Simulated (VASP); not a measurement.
# AsP in VASP: further runs

Runs on AsP. Level: PBE+D3(BJ). Tasks: single point.

All numbers are computed with VASP 6.6.1; they aren't measurements. Logs are shortened: lines on timing, memory, paths and dates and some standing lists are left out, and cuts for length are marked.

### Step 1. The cell of the first run

The cell holds a slab with vacuum, 2 atoms: a = 3.424 Å, b = 3.424 Å, c = 28.000 Å, α = 90.00°, β = 90.00°, γ = 120.00°.

### Step 2. Single point, PBE+D3(BJ)

File INCAR:

```
SYSTEM = AsP
ALGO = Normal
DIPOL = 0.5 0.5 0.500
EDIFF = 1E-6
ENCUT = 400
GGA = PE
GGA_COMPAT = .FALSE.
IDIPOL = 3
ISIF = 2
ISMEAR = 0
IVDW = 12
LASPH = .TRUE.
LCHARG = .TRUE.
LDIPOL = .TRUE.
LELF = .TRUE.
LREAL = .FALSE.
LVACPOTAV = .TRUE.
LVHAR = .TRUE.
LWAVE = .FALSE.
NBANDS = 12
NELM = 120
NELMDL = -8
PREC = Accurate
SIGMA = 0.1
```

File KPOINTS:

```
k-points
0
G
  9 9 1
  0 0 0
```

File POSCAR:

```
AsP
1.0
    3.4237194833      0.0000000000      0.0000000000
   -1.7118597417      2.9650280480      0.0000000000
    0.0000000000      0.0000000000     28.0000000000
P As
1 1
Direct
    0.3333333333      0.6666666667      0.5236412177
    0.6666666667      0.3333333333      0.4763587823
```

Potentials or basis: VASP PAW PBE potentials, release 64 (P, As).

Started as:

```sh
cat potpaw_PBE.64/P/POTCAR potpaw_PBE.64/As/POTCAR > POTCAR
mpirun -np 1 vasp_std > vasp.out
```

OUTCAR:

```text
SYSTEM = AsP
   EDIFF = 1E-6
   ENCUT = 400
   GGA = PE
   ISIF = 2
   ISMEAR = 0
   IVDW = 12
   LASPH = .TRUE.
   LREAL = .FALSE.
   NELM = 120
   NELMDL = -8
   PREC = Accurate
 IVDW          = 12

 ion  position               nearest neighbor table
   1  0.333  0.667  0.524-   2 2.38   2 2.38   2 2.38
   2  0.667  0.333  0.476-   1 2.38   1 2.38   1 2.38

  LATTYP: Found a hexagonal cell.
 ALAT       =     3.4237194833
 C/A-ratio  =     8.1782401089

  Lattice vectors:

 A1 = (   3.4237194833,   0.0000000000,   0.0000000000)
 A2 = (  -1.7118597417,   2.9650280480,   0.0000000000)
 A3 = (   0.0000000000,   0.0000000000,  28.0000000000)

Analysis of symmetry for initial positions (statically):
=====================================================================
 Subroutine PRICEL returns:
 Original cell was already a primitive cell.

 Routine SETGRP: Setting up the symmetry group for a
 hexagonal supercell.

 Subroutine GETGRP returns: Found  6 space group operations
 (whereof  6 operations were pure point group operations)
 out of a pool of 24 trial point group operations.

The static configuration has the point symmetry C_3v.

Analysis of symmetry for dynamics (positions and initial velocities):
=====================================================================
 Subroutine PRICEL returns:
 Original cell was already a primitive cell.

 Routine SETGRP: Setting up the symmetry group for a
 hexagonal supercell.

 Subroutine GETGRP returns: Found  6 space group operations
 (whereof  6 operations were pure point group operations)
 out of a pool of 24 trial point group operations.

The dynamic configuration has the point symmetry C_3v.

 Subroutine INISYM returns: Found  6 space group operations
 (whereof  6 operations are pure point group operations),
 and found     1 'primitive' translations

----------------------------------------------------------------------------------------

                                     Primitive cell

  volume of cell :     284.2399

  direct lattice vectors                    reciprocal lattice vectors
     3.423719483  0.000000000  0.000000000     0.292080004  0.168632469  0.000000000
    -1.711859742  2.965028048  0.000000000     0.000000000  0.337264938  0.000000000
     0.000000000  0.000000000 28.000000000     0.000000000  0.000000000  0.035714286

  length of vectors
     3.423719483  3.423719483 28.000000000     0.337264938  0.337264938  0.035714286

  position of ions in fractional coordinates (direct lattice)
     0.333333333  0.666666667  0.523641218
     0.666666667  0.333333333  0.476358782

  ion indices of the primitive-cell ions
   primitive index   ion index
                 1           1
                 2           2

----------------------------------------------------------------------------------------

 KPOINTS: k-points

Automatic generation of k-mesh.
 Grid dimensions read from file:
 generate k-points for:    9    9    1

 Generating k-lattice:

  Cartesian coordinates                     Fractional coordinates (reciprocal lattice)
     0.032453334  0.018736941  0.000000000     0.111111111  0.000000000  0.000000000
     0.000000000  0.037473882  0.000000000     0.000000000  0.111111111  0.000000000
     0.000000000  0.000000000  0.035714286     0.000000000  0.000000000  1.000000000

  Length of vectors
     0.037473882  0.037473882  0.035714286

  Shift w.r.t. Gamma in fractional coordinates (k-lattice)
     0.000000000  0.000000000  0.000000000

 Subroutine IBZKPT returns following result:
 ===========================================

 Found     12 irreducible k-points:

 Following reciprocal coordinates:
            Coordinates               Weight
  0.000000  0.000000  0.000000      1.000000
  0.111111 -0.000000  0.000000      6.000000
  0.222222 -0.000000  0.000000      6.000000
  0.333333  0.000000  0.000000      6.000000
  0.444444 -0.000000  0.000000      6.000000
  0.111111  0.111111  0.000000      6.000000
  0.222222  0.111111  0.000000     12.000000
  0.333333  0.111111  0.000000     12.000000
  0.444444  0.111111  0.000000      6.000000
  0.222222  0.222222  0.000000      6.000000
  0.333333  0.222222  0.000000     12.000000
  0.333333  0.333333  0.000000      2.000000
   k-points           NKPTS =     12   k-points in BZ     NKDIM =     12   number of bands    NBANDS=     12
   number of dos      NEDOS =    301   number of ions     NIONS =      2
   total plane-waves  NPLWV = 110592
   dimension x,y,z NGX =    24 NGY =   24 NGZ =  192
   dimension x,y,z NGXF=    48 NGYF=   48 NGZF=  384
   ions per type =               1   1
   NGX,Y,Z   is equivalent  to a cutoff of  11.65, 11.65, 11.40 a.u.
   NGXF,Y,Z  is equivalent  to a cutoff of  23.31, 23.31, 22.80 a.u.
 SYSTEM =  AsP
   PREC   = accura    normal or accurate (medium, high low for compatibility)
   ISTART =      0    job   : 0-new  1-cont  2-samecut
   ICHARG =      2    charge: 1-file 2-atom 10-const
   ISPIN  =      1    spin polarized calculation?
   LNONCOLLINEAR =      F non collinear calculations
   LSORBIT =      F    spin-orbit coupling
   LASPH  =      T    aspherical Exc in radial PAW
   ENCUT  =  400.0 eV  29.40 Ry    5.42 a.u.   5.58  5.58 45.66*2*pi/ulx,y,z
   NELM   =    120;   NELMIN=  2; NELMDL= -8     # of ELM steps
   EDIFF  = 0.1E-05   stopping-criterion for ELM
   LREAL  =      F    real-space projection
   EDIFFG = 0.1E-04   stopping-criterion for IOM
   NSW    =      0    number of steps for IOM
   IBRION =     -1    ionic relax: 0-MD 1-quasi-New 2-CG
   NFREE  =      0    steps in history (QN), initial steepest desc. (CG)
   ISIF   =      2    stress and relaxation
   ISYM   =      2    0-nonsym 1-usesym 2-fastsym
   POTIM  = 0.5000    time-step for ionic-motion
   TEBEG  =    0.0;   TEEND  =   0.0 temperature during run
   PSTRESS=    0.0 pullay stress
   NELECT =      10.0000    total number of electrons
   NUPDOWN=      -1.0000    fix difference up-down
   EMIN   =  10.00;   EMAX   =-10.00  energy-range for DOS
   EFERMI =   0.00;   METHOD = LEGACY
   ISMEAR =     0;   SIGMA  =   0.10  broadening in eV -4-tet -1-fermi 0-gaus
   EFERMI_NEDOS =   21; number of points for ismear=-14 and -15
   IALGO  =     38    algorithm
   IMIX   =      4    mixing-type and parameters
     AMIX     =   0.40;   BMIX     =  1.00
     AMIX_MAG =   1.60;   BMIX_MAG =  1.00
  volume/ion in A,a.u.               =     142.12       959.07
  Fermi-wavevector in a.u.,A,eV,Ry     =   0.536430  1.013706  3.915175  0.287757
  Thomas-Fermi vector in A             =   1.561746
   LORBIT       =      0    0 simple, 1 ext, 2 COOP (PROOUT), +10 PAW based schemes
   GGA     = PE    functional components
   LHFCALC =     F    Hartree Fock is set to
   AEXX    =    0.0000 exact exchange contribution
   IVDW    =    12    specifies the selected vdW correction
   LEPSILON=     F    determine dielectric tensor
   LRPA    =     F    only Hartree local field effects (RPA)
 non-spin polarized calculation
 Gauss-broadening in eV      SIGMA  =   0.10
  energy-cutoff  :      400.00
  volume of cell :      284.24
 maximum number of plane-waves:      5215
 NGX is ok and might be reduce to    24
   NGX = 11   NGY = 11   NGZ = 91

 number of electron      10.0000000 magnetization

 number of electron       9.9999998 magnetization

 dipolmoment           0.000000      0.000000      0.026657 electrons x Angstroem

 Free energy of the ion-electron system (eV)
  ---------------------------------------------------
  ext. energy  EPLUGINS =         0.00000000
  ---------------------------------------------------
  free energy    TOTEN  =        -9.93417026 eV

  energy without entropy =       -9.93417026  energy(sigma->0) =       -9.93417026

 E-fermi :  -3.7174     XC(G=0):  -1.8994

 val. band max:       -4.1991589843   @ k =   0.0000   0.0000   0.0000
 cond. band min:      -2.4252285307   @ k =   0.3333   0.0000   0.0000
 fundamental gap:      1.7739304536
 Fermi energy:        -3.7174171203

 k-point     1 :       0.0000    0.0000    0.0000
  band No.  band energies     occupation
      1     -18.0577      2.00000
      2     -10.9791      2.00000
      3      -4.7624      2.00000
      4      -4.1992      2.00000
      5      -4.1992      2.00000
      6      -1.3378      0.00000
      7      -0.4179      0.00000
      8      -0.4179      0.00000
      9       0.7695      0.00000
     10       1.3086      0.00000
     11       1.5442      0.00000
     12       1.9184      0.00000

 k-point     2 :       0.1111   -0.0000    0.0000
  band No.  band energies     occupation
      1     -17.8742      2.00000
      2     -10.9023      2.00000
      3      -5.5888      2.00000
      4      -4.6646      2.00000
      5      -4.5817      2.00000
      6      -1.1364      0.00000
      7       0.0013      0.00000
      8       0.0588      0.00000
      9       1.0497      0.00000
     10       1.5151      0.00000
     11       1.7469      0.00000
     12       2.1321      0.00000

 k-point     3 :       0.2222   -0.0000    0.0000
  band No.  band energies     occupation
      1     -17.3323      2.00000
      2     -10.8655      2.00000
      3      -7.4356      2.00000
      4      -5.2914      2.00000
      5      -4.4957      2.00000
      6      -2.0279      0.00000
      7       0.6034      0.00000
      8       0.7117      0.00000
      9       1.5560      0.00000
     10       2.1452      0.00000
     11       2.3871      0.00000
     12       2.7485      0.00000
[... 106 lines left out ...]
 k-point    11 :       0.3333    0.2222    0.0000
  band No.  band energies     occupation
      1     -14.9771      2.00000
      2     -13.0490      2.00000
      3      -8.5591      2.00000
      4      -6.8657      2.00000
      5      -5.5093      2.00000
      6      -1.6921      0.00000
      7       0.0400      0.00000
      8       0.9136      0.00000
      9       3.2787      0.00000
     10       4.5161      0.00000
     11       4.8055      0.00000
     12       5.2635      0.00000

 k-point    12 :       0.3333    0.3333    0.0000
  band No.  band energies     occupation
      1     -14.2541      2.00000
      2     -13.6847      2.00000
      3      -9.0637      2.00000
      4      -6.1397      2.00000
      5      -6.1098      2.00000
      6      -2.1586      0.00000
      7       0.7692      0.00000
      8       0.8913      0.00000
      9       4.0948      0.00000
     10       4.9190      0.00000
     11       5.5255      0.00000
     12       5.5909      0.00000

------------------------ aborting loop because EDIFF is reached ----------------------------------------

 Edisp (eV)   -0.42265

 E8    (eV) :    -0.1825

  FORCE on cell =-STRESS in cart. coord.  units (eV):
  Direction    XX          YY          ZZ          XY          YZ          ZX
  --------------------------------------------------------------------------------------
  -------------------------------------------------------------------------------------
  Total       0.02829     0.02829     0.03569    -0.00000     0.00000     0.00000
  in kB       0.15949     0.15949     0.20118    -0.00000     0.00000     0.00000
  external pressure =        0.17 kB  Pullay stress =        0.00 kB

 VOLUME and BASIS-vectors are now :
 -----------------------------------------------------------------------------
  energy-cutoff  :      400.00
  volume of cell :      284.24
      direct lattice vectors                 reciprocal lattice vectors
     3.423719483  0.000000000  0.000000000     0.292080004  0.168632469  0.000000000
    -1.711859742  2.965028048  0.000000000     0.000000000  0.337264938  0.000000000
     0.000000000  0.000000000 28.000000000     0.000000000  0.000000000  0.035714286

 POSITION                                       TOTAL-FORCE (eV/Angst)
 -----------------------------------------------------------------------------------
     -0.00000      1.97669     14.66195         0.000000      0.000000      0.031177
      1.71186      0.98834     13.33805        -0.000000     -0.000000     -0.031177
 -----------------------------------------------------------------------------------
    total drift:                               -0.000000     -0.000000     -0.000067

  FREE ENERGIE OF THE ION-ELECTRON SYSTEM (eV)
  ---------------------------------------------------
  free  energy   TOTEN  =       -10.3568242856 eV

  energy  without entropy=      -10.3568242856  energy(sigma->0) =      -10.35682429

 vacuum level on the upper side and lower side of the slab         1.744         1.268
```

Run time: 56 s. Hardware: 1 thread of Intel Xeon 8481C, shared host; peak memory 0.33 GiB.

What came out:

```yaml
Free_energy: -10.3568 eV
Largest_force: 0.031 eV/Å
Band_gap_on_the_k_mesh: 1.77 eV (least direct gap 2.35 eV)
Dispersion_energy_per_atom: -0.211 eV
```

Forces in eV/Å, atoms in the order of the input:
```
P    0.000  0.000  0.031
As   0.000  0.000 -0.031
```

Levels at points of the mesh, in eV from the valence-band top:
| k point | band 2 | band 3 | band 4 | band 5 | band 6 | band 7 | band 8 | band 9 |
| --- | --- | --- | --- | --- | --- | --- | --- | --- |
| (0.00, 0.00, 0.00) | -6.78 | -0.56 | 0.00 | 0.00 | 2.86 | 3.78 | 3.78 | 4.97 |

### Step 3. Single point, PBE+D3(BJ)

This run uses another cell than the first one.

File INCAR:

```
PREC     = Accurate       # precision mode
ENCUT    = 400            # plane-wave cutoff, eV
EDIFF    = 1E-6           # SCF threshold, eV
ISMEAR   = 0              # smearing method
SIGMA    = 0.05           # smearing width, eV
LREAL    = False          # projectors in reciprocal space
LASPH    = True           # aspherical terms in the spheres
NELM     = 120            # most SCF steps
ALGO     = Normal         # electronic algorithm
ISIF     = 2              # what is computed and relaxed
LWAVE    = False          # write WAVECAR
LCHARG   = False          # write CHGCAR
LDIPOL   = True         
IDIPOL   = 3            
DIPOL    = 0.5 0.5 0.256
GGA      = PE             # functional
IVDW     = 12             # dispersion correction
NBANDS   = 12             # bands
GGA_COMPAT= False        
NELMDL   = -8
```

File KPOINTS:

```
regular mesh
0
Gamma
  9 9 1
```

File POSCAR:

```
AsP
1.0
    3.4237194833      0.0000000000      0.0000000000
   -1.7118597417      2.9650280480      0.0000000000
    0.0000000000      0.0000000000     20.1478163824
P As
1 1
Direct
    0.3333333333      0.6666666667      0.2890590266
    0.6666666667      0.3333333333      0.2233492660
```

Potentials or basis: VASP PAW PBE potentials, release 64 (P, As).

Started as:

```sh
cat potpaw_PBE.64/P/POTCAR potpaw_PBE.64/As/POTCAR > POTCAR
mpirun -np 1 vasp_std > vasp.out
```

Wall time 31 s (1 thread of Intel Xeon 8481C, shared host); peak memory 0.27 GiB.

The run converged. Its results:

* Free energy: -10.3571 eV
* Largest force: 0.031 eV/Å
* Band gap on the k mesh: 1.77 eV (least direct gap 2.35 eV)
* Dispersion energy per atom: -0.211 eV

Forces on the atoms (eV/Å):
```
P    0.000  0.000  0.031
As   0.000  0.000 -0.031
```

Levels at points of the mesh, in eV from the valence-band top:
```tsv
k point	band 3	band 4	band 5	band 6	band 7	band 8
(0.00, 0.00, 0.00)	-0.56	0.00	0.00	2.86	3.78	3.78
```
